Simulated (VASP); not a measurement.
The system is Si2SnB3.

```
Si Sn B
1.0
     2.37734   -4.27849    0.00000
     2.37734    4.27849    0.00000
     0.00000    0.00000    3.92383
Si Sn B
2 1 3
Direct
  0.50000 0.00000 0.50000
  0.00000 0.50000 0.50000
  0.00000 0.00000 0.00000
  0.67796 0.32204 0.00000
  0.32204 0.67796 0.00000
  0.50000 0.50000 0.50000
```

The cell was generated, and may not be a known phase.

* Program: VASP 6.6.1
* Task: relaxation of cell and atoms
* Functional: PBE
* Potentials or basis: VASP PAW PBE potentials, release 64 (Si, Sn_d, B_h)
* Cutoff: 1230 eV
* k mesh: 4 × 4 × 4
* Occupations: gaussian, width 0.1 eV
* Spin: no spin polarisation

At the start: pressure -5.8 GPa; volume 13.30 Å³/atom.

Q: Where does the relaxation end?

A: Over 35 steps the energy falls by 709.2 meV/atom and the volume is 12.67 Å³/atom (-4.8 %); space group Cmmm (No. 65, to 0.1 Å) before and after.

Step by step:
| step | energy change (eV) | largest force (eV/Å) | pressure (GPa) | volume (Å³) |
| --- | --- | --- | --- | --- |
| 1 | 0.0000 | 0.0775 | -5.79 | 79.82 |
| 2 | -0.8625 | 0.4148 | -1.45 | 74.26 |
| 3 | 0.2940 | 2.9190 | 49.92 | 57.55 |
| 4 | -1.4386 | 1.2719 | 5.16 | 69.38 |
| 5 | -1.5248 | 1.6584 | 11.36 | 66.45 |
| 6 | -1.7862 | 1.8710 | 11.88 | 66.26 |
| 7 | -1.3115 | 2.4727 | 19.98 | 65.01 |
| 8 | -1.6777 | 2.1622 | 15.15 | 66.74 |
| 9 | -2.4024 | 1.2582 | 4.92 | 71.80 |
| 10 | -2.1898 | 0.3907 | -0.39 | 81.16 |
| 11 | -2.5508 | 0.1687 | 0.40 | 76.06 |
| 12 | -2.5515 | 0.1196 | 0.61 | 75.67 |
| 13 | -2.5534 | 0.1008 | 0.44 | 75.74 |
| 14 | -2.5580 | 0.0314 | -0.06 | 75.95 |
| 15 | -2.5602 | 0.1415 | -0.94 | 76.35 |
| 16 | -2.5607 | 0.0810 | -0.65 | 76.21 |
| 17 | -2.5642 | 0.1281 | -0.27 | 75.96 |
| 18 | -2.5658 | 0.1962 | 0.20 | 75.66 |
| 19 | -2.5712 | 0.3440 | 0.30 | 75.56 |
| 20 | -2.6234 | 0.8798 | 0.63 | 75.27 |
| 21 | -2.9647 | 1.4360 | 1.05 | 74.62 |
| 22 | -3.6417 | 1.8673 | 3.35 | 73.07 |
| 23 | -3.4180 | 0.2519 | 12.68 | 68.89 |
| 24 | -3.8868 | 1.5822 | 6.27 | 71.35 |
| 25 | -3.8830 | 1.4942 | 6.79 | 71.12 |
| 26 | -3.9422 | 1.4223 | 5.51 | 71.75 |
| 27 | -4.0780 | 1.1884 | 1.96 | 73.68 |
| 28 | -4.1709 | 0.7161 | -3.81 | 77.63 |
| 29 | -4.2241 | 0.3757 | -2.68 | 77.33 |
| 30 | -4.2493 | 0.1120 | -1.24 | 76.98 |
| 31 | -4.2494 | 0.1578 | -1.12 | 76.95 |
| 32 | -4.2532 | 0.0661 | -0.65 | 76.55 |
| 33 | -4.2546 | 0.0257 | -0.15 | 76.12 |
| 34 | -4.2547 | 0.0302 | -0.12 | 76.10 |
| 35 | -4.2550 | 0.0167 | -0.04 | 76.02 |

Final structure:
```
Si Sn B
1.0
     3.29712   -3.88116    0.00000
     3.29712    3.88116    0.00000
     0.00000    0.00000    2.97023
Si Sn B
2 1 3
Direct
  0.50000 0.00000 0.50000
  0.00000 0.50000 0.50000
  0.00000 0.00000 0.00000
  0.61228 0.38772 0.00000
  0.38772 0.61228 0.00000
  0.50000 0.50000 0.50000
```

Caveat: the k points lie up to 0.53 Å⁻¹ apart in the final cell, too coarse for converged energies and pressures of a metal; a cell axis changed by over 15 % at a fixed basis, so the end point is rough; an odd number of electrons without spin polarisation forces a metal; a magnetic or distorted state may lie lower.

Cost: the PBE cell relaxation behind this (6 atoms in its input) needed 46 min (wall time) on one MPI rank of Intel Xeon Platinum 8259CL (Skylake/Cascade Lake). The command was `mpirun -np 1 vasp_std > vasp.out`. The host was shared with other jobs.
